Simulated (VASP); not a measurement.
# MnSn3 (Fm-3m) in VASP: notebook

The runs below take MnSn3 through single point, with PBE.

Everything below comes from runs of VASP 6.6.1. Logs are shortened: lines on timing, memory, paths and dates and some standing lists are left out, and cuts for length are marked.

### 1 The cell of the first run

The structure is cubic, space group Fm-3m (No. 225). The conventional cell has a = 7.238 Å, b = 7.238 Å, c = 7.238 Å, α = 90.00°, β = 90.00°, γ = 90.00°. Sn (site symmetry -43m) has 10 Sn at 3.13 to 3.62 Å and 4 Mn at 3.13 Å within 4.1 Å. Sn (site symmetry m-3m) has 8 Sn at 3.13 Å and 6 Mn at 3.62 Å within 4.1 Å. Within 4.1 Å of Mn (site symmetry m-3m) lie 14 Sn at 3.13 to 3.62 Å.

### 2 Single point, PBE

File INCAR:

```
PREC = Accurate
ENCUT = 520
EDIFF = 1E-7
ISMEAR = 0
SIGMA = 0.1
LREAL = False
LASPH = True
NELM = 60
ALGO = Fast
ISIF = 2
LWAVE = False
LCHARG = True
GGA = PE
LELF = True
LVHAR = True
NBANDS = 36
```

File KPOINTS:

```
regular mesh
0
Gamma
  10 10 10
```

File POSCAR:

```
MnSn3
1.0
    0.0000000000      3.6188635736      3.6188635736
    3.6188635736      0.0000000000      3.6188635736
    3.6188635736      3.6188635736      0.0000000000
Sn Mn
3 1
Direct
    0.2500000000      0.2500000000      0.2500000000
    0.7500000000      0.7500000000      0.7500000000
    0.5000000000      0.5000000000      0.5000000000
    0.0000000000      0.0000000000      0.0000000000
```

Potentials or basis: VASP PAW PBE potentials, release 64 (Sn_d, Mn_pv).

The run is started by

```
$ cat potpaw_PBE.64/Sn_d/POTCAR potpaw_PBE.64/Mn_pv/POTCAR > POTCAR
$ mpirun -np 1 vasp_std > vasp.out
```

OUTCAR:

```text
PREC = Accurate
   ENCUT = 520
   EDIFF = 1E-7
   ISMEAR = 0
   LREAL = False
   LASPH = True
   NELM = 60
   ISIF = 2
   GGA = PE

 ion  position               nearest neighbor table
   1  0.250  0.250  0.250-   4 3.13   4 3.13   3 3.13   3 3.13   4 3.13   3 3.13   4 3.13   3 3.13
                             2 3.62   2 3.62   2 3.62   2 3.62   2 3.62   2 3.62
   2  0.750  0.750  0.750-   3 3.13   3 3.13   4 3.13   4 3.13   4 3.13   4 3.13   3 3.13   3 3.13
                             1 3.62   1 3.62   1 3.62   1 3.62   1 3.62   1 3.62
   3  0.500  0.500  0.500-   1 3.13   1 3.13   2 3.13   2 3.13   2 3.13   2 3.13   1 3.13   1 3.13

   4  0.000  0.000  0.000-   2 3.13   2 3.13   1 3.13   1 3.13   2 3.13   1 3.13   2 3.13   1 3.13

  LATTYP: Found a face centered cubic cell.
 ALAT       =     7.2377271472

  Lattice vectors:

 A1 = (   0.0000000000,   3.6188635736,   3.6188635736)
 A2 = (   3.6188635736,   0.0000000000,   3.6188635736)
 A3 = (   3.6188635736,   3.6188635736,   0.0000000000)

Analysis of symmetry for initial positions (statically):
=====================================================================
 Subroutine PRICEL returns:
 Original cell was already a primitive cell.

 Routine SETGRP: Setting up the symmetry group for a
 face centered cubic supercell.

 Subroutine GETGRP returns: Found 48 space group operations
 (whereof 48 operations were pure point group operations)
 out of a pool of 48 trial point group operations.

The static configuration has the point symmetry O_h .

Analysis of symmetry for dynamics (positions and initial velocities):
=====================================================================
 Subroutine PRICEL returns:
 Original cell was already a primitive cell.

 Routine SETGRP: Setting up the symmetry group for a
 face centered cubic supercell.

 Subroutine GETGRP returns: Found 48 space group operations
 (whereof 48 operations were pure point group operations)
 out of a pool of 48 trial point group operations.

The dynamic configuration has the point symmetry O_h .

 Subroutine INISYM returns: Found 48 space group operations
 (whereof 48 operations are pure point group operations),
 and found     1 'primitive' translations

----------------------------------------------------------------------------------------

                                     Primitive cell

  volume of cell :      94.7865

  direct lattice vectors                    reciprocal lattice vectors
     0.000000000  3.618863574  3.618863574    -0.138164921  0.138164921  0.138164921
     3.618863574  0.000000000  3.618863574     0.138164921 -0.138164921  0.138164921
     3.618863574  3.618863574  0.000000000     0.138164921  0.138164921 -0.138164921

  length of vectors
     5.117845946  5.117845946  5.117845946     0.239308663  0.239308663  0.239308663

  position of ions in fractional coordinates (direct lattice)
     0.250000000  0.250000000  0.250000000
     0.750000000  0.750000000  0.750000000
     0.500000000  0.500000000  0.500000000
     0.000000000  0.000000000  0.000000000

  ion indices of the primitive-cell ions
   primitive index   ion index
                 1           1
                 2           2
                 3           3
                 4           4

----------------------------------------------------------------------------------------

 KPOINTS: regular mesh

Automatic generation of k-mesh.
 Grid dimensions read from file:
 generate k-points for:   10   10   10

 Generating k-lattice:

  Cartesian coordinates                     Fractional coordinates (reciprocal lattice)
    -0.013816492  0.013816492  0.013816492     0.100000000  0.000000000  0.000000000
     0.013816492 -0.013816492  0.013816492     0.000000000  0.100000000  0.000000000
     0.013816492  0.013816492 -0.013816492     0.000000000  0.000000000  0.100000000

  Length of vectors
     0.023930866  0.023930866  0.023930866

  Shift w.r.t. Gamma in fractional coordinates (k-lattice)
     0.000000000  0.000000000  0.000000000

 Subroutine IBZKPT returns following result:
 ===========================================

 Found     47 irreducible k-points:

 Following reciprocal coordinates:
            Coordinates               Weight
  0.000000  0.000000  0.000000      1.000000
  0.100000  0.000000  0.000000      8.000000
  0.200000  0.000000  0.000000      8.000000
  0.300000  0.000000  0.000000      8.000000
  0.400000  0.000000  0.000000      8.000000
  0.500000  0.000000  0.000000      4.000000
[... 16 lines left out ...]
  0.300000  0.300000  0.000000      6.000000
  0.400000  0.300000  0.000000     24.000000
 [... further k-points ...]
   k-points           NKPTS =     47   k-points in BZ     NKDIM =     47   number of bands    NBANDS=     36
   number of dos      NEDOS =    301   number of ions     NIONS =      4
   total plane-waves  NPLWV =  64000
   dimension x,y,z NGX =    40 NGY =   40 NGZ =   40
   dimension x,y,z NGXF=    80 NGYF=   80 NGZF=   80
   ions per type =               3   1
   NGX,Y,Z   is equivalent  to a cutoff of  12.99, 12.99, 12.99 a.u.
   NGXF,Y,Z  is equivalent  to a cutoff of  25.99, 25.99, 25.99 a.u.
 SYSTEM =  unknown system
   PREC   = accura    normal or accurate (medium, high low for compatibility)
   ISTART =      0    job   : 0-new  1-cont  2-samecut
   ICHARG =      2    charge: 1-file 2-atom 10-const
   ISPIN  =      1    spin polarized calculation?
   LNONCOLLINEAR =      F non collinear calculations
   LSORBIT =      F    spin-orbit coupling
   LASPH  =      T    aspherical Exc in radial PAW
   ENCUT  =  520.0 eV  38.22 Ry    6.18 a.u.   9.52  9.52  9.52*2*pi/ulx,y,z
   NELM   =     60;   NELMIN=  2; NELMDL= -5     # of ELM steps
   EDIFF  = 0.1E-06   stopping-criterion for ELM
   LREAL  =      F    real-space projection
   EDIFFG = 0.1E-05   stopping-criterion for IOM
   NSW    =      0    number of steps for IOM
   IBRION =     -1    ionic relax: 0-MD 1-quasi-New 2-CG
   NFREE  =      0    steps in history (QN), initial steepest desc. (CG)
   ISIF   =      2    stress and relaxation
   ISYM   =      2    0-nonsym 1-usesym 2-fastsym
   POTIM  = 0.5000    time-step for ionic-motion
   TEBEG  =    0.0;   TEEND  =   0.0 temperature during run
   PSTRESS=    0.0 pullay stress
   NELECT =      55.0000    total number of electrons
   NUPDOWN=      -1.0000    fix difference up-down
   EMIN   =  10.00;   EMAX   =-10.00  energy-range for DOS
   EFERMI =   0.00;   METHOD = LEGACY
   ISMEAR =     0;   SIGMA  =   0.10  broadening in eV -4-tet -1-fermi 0-gaus
   EFERMI_NEDOS =   21; number of points for ismear=-14 and -15
   IALGO  =     68    algorithm
   IMIX   =      4    mixing-type and parameters
     AMIX     =   0.40;   BMIX     =  1.00
     AMIX_MAG =   1.60;   BMIX_MAG =  1.00
  volume/ion in A,a.u.               =      23.70       159.91
  Fermi-wavevector in a.u.,A,eV,Ry     =   1.365464  2.580352 25.367945  1.864491
  Thomas-Fermi vector in A             =   2.491690
   LORBIT       =      0    0 simple, 1 ext, 2 COOP (PROOUT), +10 PAW based schemes
   GGA     = PE    functional components
   LHFCALC =     F    Hartree Fock is set to
   AEXX    =    0.0000 exact exchange contribution
   IVDW    =     0    specifies the selected vdW correction
   LEPSILON=     F    determine dielectric tensor
   LRPA    =     F    only Hartree local field effects (RPA)
 non-spin polarized calculation
 RMM-DIIS sequential band-by-band and
 Gauss-broadening in eV      SIGMA  =   0.10
  energy-cutoff  :      520.00
  volume of cell :       94.79
 maximum number of plane-waves:      2637
 NGX is ok and might be reduce to    40
   NGX = 19   NGY = 19   NGZ = 19

 number of electron      55.0000004 magnetization

 Free energy of the ion-electron system (eV)
  ---------------------------------------------------
  ext. energy  EPLUGINS =         0.00000000
  ---------------------------------------------------
  free energy    TOTEN  =       -17.65581721 eV

  energy without entropy =      -17.60479976  energy(sigma->0) =      -17.63030848

 E-fermi :   7.9188     XC(G=0): -10.7450

 val. band max:        7.9173388769   @ k =  -0.3000   0.4000   0.1000
 cond. band min:       7.9268175260   @ k =   0.2000   0.2000   0.0000
 fundamental gap:      0.0094786491
 Fermi energy:         7.9187532383

 k-point     1 :       0.0000    0.0000    0.0000
  band No.  band energies     occupation
      1     -39.4333      2.00000
      2     -39.4333      2.00000
      3     -39.4333      2.00000
      4     -13.5773      2.00000
      5     -13.5773      2.00000
      6     -13.5773      2.00000
[... 28 lines left out ...]
     35       9.8058      0.00000
     36      11.8738      0.00000

 k-point     2 :       0.1000    0.0000    0.0000
  band No.  band energies     occupation
      1     -39.4333      2.00000
      2     -39.4333      2.00000
      3     -39.4333      2.00000
      4     -13.5791      2.00000
      5     -13.5791      2.00000
      6     -13.5776      2.00000
[... 28 lines left out ...]
     35      10.1798      0.00000
     36      12.5045      0.00000

 k-point     3 :       0.2000    0.0000    0.0000
  band No.  band energies     occupation
      1     -39.4333      2.00000
      2     -39.4333      2.00000
      3     -39.4333      2.00000
      4     -13.5838      2.00000
      5     -13.5838      2.00000
      6     -13.5773      2.00000
[... 28 lines left out ...]
     35      11.0003      0.00000
     36      13.8793      0.00000
[... 742 lines left out ...]
 k-point    23 :       0.3000    0.3000    0.0000
  band No.  band energies     occupation
      1     -39.4333      2.00000
      2     -39.4333      2.00000
      3     -39.4333      2.00000
      4     -13.5963      2.00000
      5     -13.5963      2.00000
      6     -13.5639      2.00000
[... 28 lines left out ...]
     35      13.0626      0.00000
     36      13.9346      0.00000

 k-point    24 :       0.4000    0.3000    0.0000
  band No.  band energies     occupation
      1     -39.4333      2.00000
      2     -39.4333      2.00000
      3     -39.4333      2.00000
      4     -13.5992      2.00000
      5     -13.5978      2.00000
      6     -13.5636      2.00000
[... 28 lines left out ...]
     35      13.5028      0.00000
     36      13.9675      0.00000

 [... further k-points ...]
[... 5 lines left out ...]
  --------------------------------------------------------------------------------------
  -------------------------------------------------------------------------------------
  Total       -2.7769070     -2.7769070     -2.7769070      0.0000000     -0.0000000      0.0000000
  in kB      -46.9380769    -46.9380769    -46.9380769      0.0000000     -0.0000000      0.0000000
  external PRESSURE =     -46.9380769 kB  Pullay stress =       0.0000000 kB

 VOLUME and BASIS-vectors are now :
 -----------------------------------------------------------------------------
  energy-cutoff  :      520.00
  volume of cell :       94.79
      direct lattice vectors                 reciprocal lattice vectors
     0.000000000  3.618863574  3.618863574    -0.138164921  0.138164921  0.138164921
     3.618863574  0.000000000  3.618863574     0.138164921 -0.138164921  0.138164921
     3.618863574  3.618863574  0.000000000     0.138164921  0.138164921 -0.138164921

 POSITION                                       TOTAL-FORCE (eV/Angst)
 -----------------------------------------------------------------------------------
      1.80943      1.80943      1.80943         0.000000      0.000000      0.000000
      5.42830      5.42830      5.42830        -0.000000     -0.000000      0.000000
      3.61886      3.61886      3.61886        -0.000000     -0.000000     -0.000000
      0.00000      0.00000      0.00000        -0.000000     -0.000000     -0.000000
 -----------------------------------------------------------------------------------
    total drift:                               -0.000000      0.000000      0.000000

  FREE ENERGIE OF THE ION-ELECTRON SYSTEM (eV)
  ---------------------------------------------------
  free  energy   TOTEN  =       -17.6558172063 eV

  energy  without entropy=      -17.6047997637  energy(sigma->0) =      -17.63030848
```

Wall time 4.7 min (1 thread of AMD EPYC 9R14 (Zen 4), shared host); peak memory 0.29 GiB.

What came out:

```
Free energy            : -17.6558 eV
Pressure               : -4.7 GPa
Band gap on the k mesh : zero (an odd number of electrons rules out a gap without spin polarisation)
```

Caveat: the cell stands under tension; spin-orbit coupling is left out, which moves the levels of the heavy elements; the run has no spin polarisation. Spin polarisation is off, so any magnetic state and its effect on volume and gap are missing.

### 3 Single point, PBE

This run uses another cell than the first one, of 24.68 Å³/atom.

File INCAR:

```
ALGO     = Fast           # electronic algorithm
EDIFF    = 1E-6           # SCF threshold, eV
ENCUT    = 520            # plane-wave cutoff, eV
GGA      = PE             # functional
ISIF     = 2              # what is computed and relaxed
ISMEAR   = 0              # smearing method
LASPH    = T              # aspherical terms in the spheres
LCHARG   = F              # write CHGCAR
LREAL    = F              # projectors in reciprocal space
LWAVE    = F              # write WAVECAR
NBANDS   = 36             # bands
NELM     = 80             # most SCF steps
PREC     = Accurate       # precision mode
SIGMA    = 0.1            # smearing width, eV
```

File KPOINTS:

```
k-points
0
Gamma
  10 10 10
```

File POSCAR:

```
MnSn3
1.0
    0.0000000000      3.6684432082      3.6684432082
    3.6684432082      0.0000000000      3.6684432082
    3.6684432082      3.6684432082      0.0000000000
Sn Mn
3 1
Direct
    0.2500000000      0.2500000000      0.2500000000
    0.7500000000      0.7500000000      0.7500000000
    0.5000000000      0.5000000000      0.5000000000
    0.0000000000      0.0000000000      0.0000000000
```

Potentials or basis: VASP PAW PBE potentials, release 64 (Sn_d, Mn_pv).

The run is started by

```
$ cat potpaw_PBE.64/Sn_d/POTCAR potpaw_PBE.64/Mn_pv/POTCAR > POTCAR
$ mpirun -np 1 vasp_std > vasp.out
```

Run time: 4.2 min. Hardware: 1 thread of AMD EPYC 9R14 (Zen 4), shared host; peak memory 0.3 GiB.

It converged, with:

| Quantity | Value |
| --- | --- |
| Free energy | -17.5187 eV |
| Pressure | -6.5 GPa |
| Band gap on the k mesh | zero (an odd number of electrons rules out a gap without spin polarisation) |

Levels at points of the mesh, in eV from the Fermi level:
| k point | band 23 | band 24 | band 25 | band 26 | band 27 | band 28 | band 29 | band 30 | band 31 | band 32 |
| --- | --- | --- | --- | --- | --- | --- | --- | --- | --- | --- |
| (0.00, 0.00, 0.00) | -1.97 | -1.97 | -0.71 | -0.71 | -0.71 | -0.28 | -0.28 | 1.37 | 1.37 | 1.37 |
| (0.50, 0.00, 0.00) | -2.55 | -1.54 | -0.68 | -0.68 | -0.30 | -0.30 | 0.59 | 0.72 | 0.72 | 2.91 |
| (0.50, 0.50, 0.00) | -3.71 | -2.31 | -0.35 | -0.35 | -0.15 | 0.08 | 0.41 | 3.46 | 3.84 | 3.84 |

Caveat: the cell stands under tension; spin-orbit coupling is left out, which moves the levels of the heavy elements; the run has no spin polarisation.

(Part 1 of 3 ends here.)
